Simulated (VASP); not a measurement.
# V (Fm-3m) in VASP: a series of runs

The runs below take V through single point, relaxation of cell and atoms, with PBE.

Program: VASP 6.6.1. These are calculated values, not measurements. Logs are shortened: lines on timing, memory, paths and dates and some standing lists are left out, and cuts for length are marked.

## 1. The cell of the first run

The structure is cubic, space group Fm-3m (No. 225). Conventional cell: a = 3.820 Å, b = 3.820 Å, c = 3.820 Å, α = 90.00°, β = 90.00°, γ = 90.00°. V (site symmetry m-3m) has 12 V at 2.70 Å within 3.6 Å.

## 2. Single point, PBE

File INCAR:

```
  ALGO = Normal
  EDIFF = 1E-6
  ENCUT = 520
  GGA = PE
  ISIF = 2
  ISMEAR = 0
  LASPH = T
  LCHARG = F
  LREAL = F
  LWAVE = F
  NBANDS = 12
  NELM = 100
  PREC = Accurate
  SIGMA = 0.1
```

File KPOINTS:

```
k-points
0
Gamma
  8 8 8
```

File POSCAR:

```
V
1.0
    0.0000000000      1.9102019658      1.9102019658
    1.9102019658      0.0000000000      1.9102019658
    1.9102019658      1.9102019658      0.0000000000
V
1
Direct
    0.0000000000      0.0000000000      0.0000000000
```

Potentials or basis: VASP PAW PBE potentials, release 64 (V_sv).

Started as:

```console
> cat potpaw_PBE.64/V_sv/POTCAR > POTCAR
> mpirun -np 1 vasp_std > vasp.out
```

OUTCAR:

```text
EDIFF = 1E-6
   ENCUT = 520
   GGA = PE
   ISIF = 2
   ISMEAR = 0
   LASPH = T
   LREAL = F
   NELM = 100
   PREC = Accurate

 ion  position               nearest neighbor table
   1  0.000  0.000  0.000-

  LATTYP: Found a face centered cubic cell.
 ALAT       =     3.8204039316

  Lattice vectors:

 A1 = (   0.0000000000,   1.9102019658,   1.9102019658)
 A2 = (   1.9102019658,   0.0000000000,   1.9102019658)
 A3 = (   1.9102019658,   1.9102019658,   0.0000000000)

Analysis of symmetry for initial positions (statically):
=====================================================================
 Subroutine PRICEL returns:
 Original cell was already a primitive cell.

 Routine SETGRP: Setting up the symmetry group for a
 face centered cubic supercell.

 Subroutine GETGRP returns: Found 48 space group operations
 (whereof 48 operations were pure point group operations)
 out of a pool of 48 trial point group operations.

The static configuration has the point symmetry O_h .

Analysis of symmetry for dynamics (positions and initial velocities):
=====================================================================
 Subroutine PRICEL returns:
 Original cell was already a primitive cell.

 Routine SETGRP: Setting up the symmetry group for a
 face centered cubic supercell.

 Subroutine GETGRP returns: Found 48 space group operations
 (whereof 48 operations were pure point group operations)
 out of a pool of 48 trial point group operations.

The dynamic configuration has the point symmetry O_h .

 Subroutine INISYM returns: Found 48 space group operations
 (whereof 48 operations are pure point group operations),
 and found     1 'primitive' translations

----------------------------------------------------------------------------------------

                                     Primitive cell

  volume of cell :      13.9402

  direct lattice vectors                    reciprocal lattice vectors
     0.000000000  1.910201966  1.910201966    -0.261752427  0.261752427  0.261752427
     1.910201966  0.000000000  1.910201966     0.261752427 -0.261752427  0.261752427
     1.910201966  1.910201966  0.000000000     0.261752427  0.261752427 -0.261752427

  length of vectors
     2.701433527  2.701433527  2.701433527     0.453368502  0.453368502  0.453368502

  position of ions in fractional coordinates (direct lattice)
     0.000000000  0.000000000  0.000000000

  ion indices of the primitive-cell ions
   primitive index   ion index
                 1           1

----------------------------------------------------------------------------------------

 KPOINTS: k-points

Automatic generation of k-mesh.
 Grid dimensions read from file:
 generate k-points for:    8    8    8

 Generating k-lattice:

  Cartesian coordinates                     Fractional coordinates (reciprocal lattice)
    -0.032719053  0.032719053  0.032719053     0.125000000  0.000000000  0.000000000
     0.032719053 -0.032719053  0.032719053     0.000000000  0.125000000  0.000000000
     0.032719053  0.032719053 -0.032719053     0.000000000  0.000000000  0.125000000

  Length of vectors
     0.056671063  0.056671063  0.056671063

  Shift w.r.t. Gamma in fractional coordinates (k-lattice)
     0.000000000  0.000000000  0.000000000

 Subroutine IBZKPT returns following result:
 ===========================================

 Found     29 irreducible k-points:

 Following reciprocal coordinates:
            Coordinates               Weight
  0.000000  0.000000  0.000000      1.000000
  0.125000  0.000000  0.000000      8.000000
  0.250000  0.000000  0.000000      8.000000
  0.375000  0.000000  0.000000      8.000000
  0.500000  0.000000  0.000000      4.000000
  0.125000  0.125000  0.000000      6.000000
[... 16 lines left out ...]
  0.500000  0.250000  0.125000     48.000000
 -0.375000  0.250000  0.125000     24.000000
 [... further k-points ...]
   k-points           NKPTS =     29   k-points in BZ     NKDIM =     29   number of bands    NBANDS=     12
   number of dos      NEDOS =    301   number of ions     NIONS =      1
   total plane-waves  NPLWV =   8000
   dimension x,y,z NGX =    20 NGY =   20 NGZ =   20
   dimension x,y,z NGXF=    40 NGYF=   40 NGZF=   40
   ions per type =               1
   NGX,Y,Z   is equivalent  to a cutoff of  12.31, 12.31, 12.31 a.u.
   NGXF,Y,Z  is equivalent  to a cutoff of  24.62, 24.62, 24.62 a.u.
 SYSTEM =  unknown system
   PREC   = accura    normal or accurate (medium, high low for compatibility)
   ISTART =      0    job   : 0-new  1-cont  2-samecut
   ICHARG =      2    charge: 1-file 2-atom 10-const
   ISPIN  =      1    spin polarized calculation?
   LNONCOLLINEAR =      F non collinear calculations
   LSORBIT =      F    spin-orbit coupling
   LASPH  =      T    aspherical Exc in radial PAW
   ENCUT  =  520.0 eV  38.22 Ry    6.18 a.u.   5.02  5.02  5.02*2*pi/ulx,y,z
   NELM   =    100;   NELMIN=  2; NELMDL= -5     # of ELM steps
   EDIFF  = 0.1E-05   stopping-criterion for ELM
   LREAL  =      F    real-space projection
   EDIFFG = 0.1E-04   stopping-criterion for IOM
   NSW    =      0    number of steps for IOM
   IBRION =     -1    ionic relax: 0-MD 1-quasi-New 2-CG
   NFREE  =      0    steps in history (QN), initial steepest desc. (CG)
   ISIF   =      2    stress and relaxation
   ISYM   =      2    0-nonsym 1-usesym 2-fastsym
   POTIM  = 0.5000    time-step for ionic-motion
   TEBEG  =    0.0;   TEEND  =   0.0 temperature during run
   PSTRESS=    0.0 pullay stress
   NELECT =      13.0000    total number of electrons
   NUPDOWN=      -1.0000    fix difference up-down
   EMIN   =  10.00;   EMAX   =-10.00  energy-range for DOS
   EFERMI =   0.00;   METHOD = LEGACY
   ISMEAR =     0;   SIGMA  =   0.10  broadening in eV -4-tet -1-fermi 0-gaus
   EFERMI_NEDOS =   21; number of points for ismear=-14 and -15
   IALGO  =     38    algorithm
   IMIX   =      4    mixing-type and parameters
     AMIX     =   0.40;   BMIX     =  1.00
     AMIX_MAG =   1.60;   BMIX_MAG =  1.00
  volume/ion in A,a.u.               =      13.94        94.07
  Fermi-wavevector in a.u.,A,eV,Ry     =   1.599435  3.022494 34.806330  2.558193
  Thomas-Fermi vector in A             =   2.696729
   LORBIT       =      0    0 simple, 1 ext, 2 COOP (PROOUT), +10 PAW based schemes
   GGA     = PE    functional components
   LHFCALC =     F    Hartree Fock is set to
   AEXX    =    0.0000 exact exchange contribution
   IVDW    =     0    specifies the selected vdW correction
   LEPSILON=     F    determine dielectric tensor
   LRPA    =     F    only Hartree local field effects (RPA)
 non-spin polarized calculation
 Gauss-broadening in eV      SIGMA  =   0.10
  energy-cutoff  :      520.00
  volume of cell :       13.94
 maximum number of plane-waves:       388
   NGX =  9   NGY =  9   NGZ =  9

 number of electron      13.0000001 magnetization

 Free energy of the ion-electron system (eV)
  ---------------------------------------------------
  ext. energy  EPLUGINS =         0.00000000
  ---------------------------------------------------
  free energy    TOTEN  =        -8.74341030 eV

  energy without entropy =       -8.73203070  energy(sigma->0) =       -8.73772050

 E-fermi :   9.6046     XC(G=0): -12.7240

 val. band max:        9.5913073704   @ k =   0.3750   0.1250   0.0000
 cond. band min:       9.6346788090   @ k =   0.5000   0.0000   0.0000
 fundamental gap:      0.0433714386
 Fermi energy:         9.6045918173

 k-point     1 :       0.0000    0.0000    0.0000
  band No.  band energies     occupation
      1     -54.4978      2.00000
      2     -27.8575      2.00000
      3     -27.8575      2.00000
      4     -27.8575      2.00000
      5       2.7776      2.00000
      6       9.7510      0.03837
      7       9.7510      0.03837
      8       9.7510      0.03837
      9      11.4807      0.00000
     10      11.4807      0.00000
     11      27.2062      0.00000
     12      32.3432      0.00000

 k-point     2 :       0.1250    0.0000    0.0000
  band No.  band energies     occupation
      1     -54.4746      2.00000
      2     -27.9787      2.00000
      3     -27.8727      2.00000
      4     -27.8727      2.00000
      5       3.3426      2.00000
      6       9.4699      1.94328
      7       9.9259      0.00001
      8       9.9259      0.00001
      9      11.3909      0.00000
     10      11.3909      0.00000
     11      27.3035      0.00000
     12      29.2833      0.00000

 k-point     3 :       0.2500    0.0000    0.0000
  band No.  band energies     occupation
      1     -54.4181      2.00000
      2     -28.2655      2.00000
      3     -27.9092      2.00000
      4     -27.9092      2.00000
      5       4.7782      2.00000
      6       9.0319      2.00000
      7      10.0325      0.00000
      8      10.0325      0.00000
      9      11.5772      0.00000
     10      11.5772      0.00000
     11      24.2091      0.00000
     12      27.9705      0.00000
[... 286 lines left out ...]
 k-point    23 :       0.5000    0.2500    0.1250
  band No.  band energies     occupation
      1     -54.3302      2.00000
      2     -28.4823      2.00000
      3     -28.1422      2.00000
      4     -28.0020      2.00000
      5       7.0456      2.00000
      6       8.3438      2.00000
      7       9.0495      2.00000
      8      10.7353      0.00000
      9      12.0491      0.00000
     10      14.0046      0.00000
     11      20.9324      0.00000
     12      24.6696      0.00000

 k-point    24 :      -0.3750    0.2500    0.1250
  band No.  band energies     occupation
      1     -54.3112      2.00000
      2     -28.5462      2.00000
      3     -28.1697      2.00000
      4     -28.0263      2.00000
      5       7.3675      2.00000
      6       8.2238      2.00000
      7       9.3067      1.99997
      8      10.5459      0.00000
      9      12.4879      0.00000
     10      15.3698      0.00000
     11      18.4135      0.00000
     12      24.8322      0.00000

 [... further k-points ...]

------------------------ aborting loop because EDIFF is reached ----------------------------------------

  FORCE on cell =-STRESS in cart. coord.  units (eV):
  Direction    XX          YY          ZZ          XY          YZ          ZX
  --------------------------------------------------------------------------------------
  -------------------------------------------------------------------------------------
  Total        0.0078727      0.0078727      0.0078727     -0.0000000     -0.0000000      0.0000000
  in kB        0.9048286      0.9048286      0.9048286     -0.0000000     -0.0000000      0.0000000
  external PRESSURE =       0.9048286 kB  Pullay stress =       0.0000000 kB

 VOLUME and BASIS-vectors are now :
 -----------------------------------------------------------------------------
  energy-cutoff  :      520.00
  volume of cell :       13.94
      direct lattice vectors                 reciprocal lattice vectors
     0.000000000  1.910201966  1.910201966    -0.261752427  0.261752427  0.261752427
     1.910201966  0.000000000  1.910201966     0.261752427 -0.261752427  0.261752427
     1.910201966  1.910201966  0.000000000     0.261752427  0.261752427 -0.261752427

 POSITION                                       TOTAL-FORCE (eV/Angst)
 -----------------------------------------------------------------------------------
      0.00000      0.00000      0.00000         0.000000     -0.000000      0.000000
 -----------------------------------------------------------------------------------
    total drift:                                0.000000      0.000000      0.000000

  FREE ENERGIE OF THE ION-ELECTRON SYSTEM (eV)
  ---------------------------------------------------
  free  energy   TOTEN  =        -8.7434102956 eV

  energy  without entropy=       -8.7320307016  energy(sigma->0) =       -8.73772050
```

It took 5.1 s on 1 thread of Intel Xeon Platinum 8259CL at 2.50GHz (Skylake/Cascade Lake), shared host; peak memory 0.12 GiB.

Results:

```
Free energy : -8.7434 eV
Pressure    : 0.1 GPa
```

Levels at points of the mesh, in eV from the Fermi level:
```csv
k point,band 4,band 5,band 6,band 7,band 8,band 9
"(0.00, 0.00, 0.00)",-37.46,-6.83,0.15,0.15,0.15,1.88
"(0.50, 0.00, 0.00)",-37.56,-3.32,0.03,0.03,0.77,3.03
"(0.50, 0.50, 0.00)",-37.74,-3.45,-2.61,3.01,3.33,3.33
```

## 3. Relaxation of cell and atoms, PBE

This run uses another cell than the first one, of 15.35 Å³/atom, 1.101 times its volume.

File INCAR:

```
PREC     = Accurate       # precision mode
ENCUT    = 600            # plane-wave cutoff, eV
EDIFF    = 1E-6           # SCF threshold, eV
ISMEAR   = 0              # smearing method
SIGMA    = 0.1            # smearing width, eV
LREAL    = F              # projectors in reciprocal space
LASPH    = T              # aspherical terms in the spheres
NELM     = 100            # most SCF steps
ALGO     = Normal         # electronic algorithm
ISIF     = 3              # what is computed and relaxed
LWAVE    = F              # write WAVECAR
LCHARG   = F              # write CHGCAR
GGA      = PE             # functional
IBRION   = 2              # ionic algorithm
NSW      = 90             # ionic steps
EDIFFG   = -0.0325        # ionic threshold
```

File KPOINTS:

```
regular mesh
0
Gamma
  8 8 8
```

File POSCAR:

```
V
1.0
    0.0000000000      1.9724163618      1.9724163618
    1.9724163618      0.0000000000      1.9724163618
    1.9724163618      1.9724163618      0.0000000000
V
1
Direct
    0.0000000000      0.0000000000      0.0000000000
```

Potentials or basis: VASP PAW PBE potentials, release 64 (V_sv).

Started as:

```console
> cat potpaw_PBE.64/V_sv/POTCAR > POTCAR
> mpirun -np 1 vasp_std > vasp.out
```

OUTCAR:

```text
PREC = Accurate
   ENCUT = 600
   EDIFF = 1E-6
   ISMEAR = 0
   LREAL = F
   LASPH = T
   NELM = 100
   ISIF = 3
   GGA = PE
   IBRION = 2
   NSW = 90
   EDIFFG = -0.0325

 ion  position               nearest neighbor table
   1  0.000  0.000  0.000-

  LATTYP: Found a face centered cubic cell.
 ALAT       =     3.9448327236

  Lattice vectors:

 A1 = (   0.0000000000,   1.9724163618,   1.9724163618)
 A2 = (   1.9724163618,   0.0000000000,   1.9724163618)
 A3 = (   1.9724163618,   1.9724163618,   0.0000000000)

Analysis of symmetry for initial positions (statically):
=====================================================================
 Subroutine PRICEL returns:
 Original cell was already a primitive cell.

[... 210 lines left out ...]
 fundamental gap:      0.0265932730
 Fermi energy:        10.9681825090

 k-point     1 :       0.0000    0.0000    0.0000
  band No.  band energies     occupation
      1     -53.0408      2.00000
      2     -26.2281      2.00000
      3     -26.2281      2.00000
      4     -26.2281      2.00000
      5       3.8715      2.00000
      6      11.0976      0.06717
      7      11.0976      0.06717
      8      11.0976      0.06717
      9      13.0979      0.00000
     10      13.0979      0.00000
[... 333 lines left out ...]
--------------------------------------- Ionic step        3  -------------------------------------------

 number of electron      12.9999998 magnetization

 Free energy of the ion-electron system (eV)
  ---------------------------------------------------
  ext. energy  EPLUGINS =         0.00000000
  ---------------------------------------------------
  free energy    TOTEN  =        -8.74452835 eV

  energy without entropy =       -8.73313902  energy(sigma->0) =       -8.73883369

 E-fermi :   9.5791     XC(G=0): -12.7131

 val. band max:        9.5663999089   @ k =   0.3750   0.1250   0.0000
 cond. band min:       9.6097197051   @ k =   0.5000   0.0000   0.0000
 fundamental gap:      0.0433197962
 Fermi energy:         9.5790764749

 k-point     1 :       0.0000    0.0000    0.0000
  band No.  band energies     occupation
      1     -54.5253      2.00000
      2     -27.8884      2.00000
      3     -27.8884      2.00000
      4     -27.8884      2.00000
      5       2.7578      2.00000
      6       9.7254      0.03847
      7       9.7254      0.03847
      8       9.7254      0.03847
      9      11.4502      0.00000
     10      11.4502      0.00000
[... 327 lines left out ...]
  FREE ENERGIE OF THE ION-ELECTRON SYSTEM (eV)
  ---------------------------------------------------
  free  energy   TOTEN  =        -8.7445283512 eV

  energy  without entropy=       -8.7331390214  energy(sigma->0) =       -8.73883369

 reached required accuracy - stopping structural energy minimisation
```

OSZICAR:

```text
N       E                     dE             d eps       ncg     rms          rms(c)
DAV:   1     0.951638522444E+02    0.95164E+02   -0.78392E+03   580   0.153E+03
DAV:   2    -0.863475291388E+01   -0.10380E+03   -0.10196E+03   590   0.388E+02
DAV:   3    -0.102665835544E+02   -0.16318E+01   -0.16138E+01   622   0.580E+01
[... 24 lines left out ...]
DAV:   4    -0.874444700583E+01    0.10493E-01   -0.30545E-02   584   0.259E+00    0.245E-01
DAV:   5    -0.874457052643E+01   -0.12352E-03   -0.13757E-03   588   0.504E-01    0.547E-02
DAV:   6    -0.874453173637E+01    0.38790E-04   -0.14684E-04   580   0.163E-01    0.165E-02
DAV:   7    -0.874452884288E+01    0.28935E-05   -0.96318E-06   580   0.440E-02    0.103E-03
DAV:   8    -0.874452835117E+01    0.49171E-06   -0.46468E-08   290   0.360E-03
   3 F= -.87445284E+01 E0= -.87388337E+01  d E =-.662369E-01
```

It took 13 s on 1 thread of Intel Xeon Platinum 8259CL at 2.50GHz (Skylake/Cascade Lake), shared host; peak memory 0.14 GiB.

What came out:

```yaml
Free_energy: -8.7445 eV
Relaxed_volume: 13.97 Å³/atom
Relaxed_cell: a = 2.703 Å, b = 2.703 Å, c = 2.703 Å, α = 60.00°, β = 60.00°, γ = 60.00°
Space_group_after_relaxing_to_0.05_Å: Fm-3m (No. 225)
Energy_gained_by_relaxing: 66.2 meV/atom
Ionic_steps: 3
Pressure_after_relaxing: -0.4 GPa
```

The path:
```
step  energy change (eV)  largest force (eV/Å)  pressure (GPa)  volume (Å³)
   1              0.0000                0.0000          -13.90        15.35
   2              0.0189                0.0000           21.54        12.58
   3             -0.0662                0.0000           -0.35        13.97
```

Final structure:
```
CELL_PARAMETERS angstrom
0.00000 1.91149 1.91149
1.91149 0.00000 1.91149
1.91149 1.91149 0.00000
ATOMIC_POSITIONS crystal
V 0.00000 0.00000 0.00000
```

Levels at points of the mesh, in eV from the Fermi level:
```
           k point  band 4  band 5  band 6  band 7  band 8  band 9
(0.00, 0.00, 0.00)  -37.47   -6.82    0.15    0.15    0.15    1.87
(0.50, 0.00, 0.00)  -37.57   -3.31    0.03    0.03    0.77    3.02
(0.50, 0.50, 0.00)  -37.75   -3.44   -2.60    3.01    3.32    3.32
```
